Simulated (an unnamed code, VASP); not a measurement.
**One calculation of Zr2HS4, two programs**

INCAR

```
SYSTEM = Zr2HS4
ALGO = Normal
DIPOL = 0.5 0.5 0.285
EDIFF = 1E-6
ENCUT = 400
GGA = PE
GGA_COMPAT = .FALSE.
IDIPOL = 3
ISIF = 2
ISMEAR = 0
IVDW = 12
LASPH = .TRUE.
LCHARG = .FALSE.
LDIPOL = .TRUE.
LREAL = .FALSE.
LWAVE = .FALSE.
NBANDS = 62
NELM = 120
NELMDL = -8
PREC = Accurate
SIGMA = 0.05
```

File KPOINTS:

```
k-points
0
G
  6 6 1
  0 0 0
```

POSCAR

```
Zr2HS4
1.0
    7.2976778227      0.0000000000      0.0000000000
   -3.6488389114      6.3199743831      0.0000000000
    0.0000000000      0.0000000000     20.9171506047
S Zr H
8 4 2
Direct
    0.3333333333      0.1666666667      0.1912306354
    0.3333333333      0.6666666667      0.1912306354
    0.8333333333      0.1666666667      0.1912306354
    0.8333333333      0.6666666667      0.1912306354
    0.1666666667      0.3333333333      0.3306927762
    0.1666666667      0.8333333333      0.3306927762
    0.6666666667      0.3333333333      0.3306927762
    0.6666666667      0.8333333333      0.3306927762
    0.0000000000      0.0000000000      0.2609617058
    0.0000000000      0.5000000000      0.2609617058
    0.5000000000      0.0000000000      0.2609617058
    0.5000000000      0.5000000000      0.2609617058
    0.3803136712      0.7606273424      0.4286984769
    0.4530196621      0.9060393242      0.4286984769
```

Input for the unnamed code:

```yaml
crystal:
  lattice:
    - [7.2976778227, 0.0, 0.0]
    - [-3.6488389114, 6.3199743831, 0.0]
    - [0.0, 0.0, 20.9171506047]
  atoms:
    - { symbol: S, position: [0.3333333333, 0.1666666667, 0.1912306354] }
    - { symbol: S, position: [0.3333333333, 0.6666666667, 0.1912306354] }
    - { symbol: S, position: [0.8333333333, 0.1666666667, 0.1912306354] }
    - { symbol: S, position: [0.8333333333, 0.6666666667, 0.1912306354] }
    - { symbol: Zr, position: [0.0, 0.0, 0.2609617058] }
    - { symbol: Zr, position: [0.0, 0.5, 0.2609617058] }
    - { symbol: Zr, position: [0.5, 0.0, 0.2609617058] }
    - { symbol: Zr, position: [0.5, 0.5, 0.2609617058] }
    - { symbol: S, position: [0.1666666667, 0.3333333333, 0.3306927762] }
    - { symbol: S, position: [0.1666666667, 0.8333333333, 0.3306927762] }
    - { symbol: S, position: [0.6666666667, 0.3333333333, 0.3306927762] }
    - { symbol: S, position: [0.6666666667, 0.8333333333, 0.3306927762] }
    - { symbol: H, position: [0.3803136712, 0.7606273424, 0.4286984769] }
    - { symbol: H, position: [0.4530196621, 0.9060393242, 0.4286984769] }
basis:
  ecutwfc: 420
kpoints:
  mp_grid: { grid: [6, 6, 1] }
hamiltonian:
  xc: pbe
  pseudopotentials: { kind: paw, paw: { folder: soft_1 } }
  dispersion: d3bj
scf:
  occupations: { method: gaussian, width: 0.05 }
output:
  forces: true
  eigenvalues: true
efield:
  axis: 3
  dipole_correction: true
  ramp_width: 0.04
```

Alike in both runs: task single point; functional PBE; dispersion D3(BJ); k mesh 6 × 6 × 1; occupations gaussian, width 0.05 eV; no spin polarisation.

|  | VASP | unnamed code |
| --- | --- | --- |
| version | VASP 6.6.1 | unnamed code |
| potentials or method | VASP PAW PBE potentials, release 64 (S, Zr_sv, H) | scalar-relativistic, plane waves, PAW |
| plane-wave cutoff (eV) | 400 | 420 |
| valence electrons in the cell | 98 | 98 |

```tsv
	VASP	unnamed code	unnamed code less VASP
gap on the k mesh at the Fermi level (eV)	1.10	1.10	+0.003
least direct gap on the mesh (eV)	1.10	1.10	+0.003
rms of the force components (eV/Å)	0.729	0.738	+0.0092
```

Time and hardware:

|  | unnamed code | VASP |
| --- | --- | --- |
| wall time | 85 s | not given |
| run on | 2 threads | 1 core |
| processor | Arm Neoverse N1 | virtual AMD Turin |
| launch command | `dft run input.yaml --threads 2 --pin off --max-ram 6144MiB --backend cpu --events-out ev --progress --plain --runs-dir out` | `mpirun -np 1 vasp_std > vasp.out` |

Each time is that of a single run on a host shared with other jobs, which can slow it. A run may also have computed things that aren't shown. The unnamed code was a development build.
